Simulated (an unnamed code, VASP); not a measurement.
Zr: VASP beside the unnamed code

```
CELL_PARAMETERS angstrom
-1.89874 1.89874 1.87159
1.89874 -1.89874 1.87159
1.89874 1.89874 -1.87159
ATOMIC_POSITIONS crystal
Zr 0.00000 0.00000 0.00000
```

Alike in both runs: task single point; functional PBEsol; k mesh 14 × 14 × 14; occupations gaussian, width 0.1 eV; no spin polarisation.

|  | VASP | unnamed code |
| --- | --- | --- |
| version | VASP 6.6.1 | unnamed code |
| potentials or method | VASP PAW PBE potentials, release 64 (Zr_sv), cutoff 520 eV | scalar-relativistic, plane waves, PAW |
| valence electrons in the cell | 12 | 12 |

|  | VASP | unnamed code | unnamed code less VASP |
| --- | --- | --- | --- |
| gap on the k mesh at the Fermi level (eV) | none | none | - |
| pressure (GPa) | -14.1 | -14.1 | -0.04 |
| traceless stress, the component that is largest in VASP (GPa) | -0.14 | -0.14 | +0.002 |

VASP's potentials were made for PBE, not for PBEsol. A gap of «none» marks a metal or a gap that the smearing closes. The functional is the same, so the differences come from potentials, cutoffs and numerics.
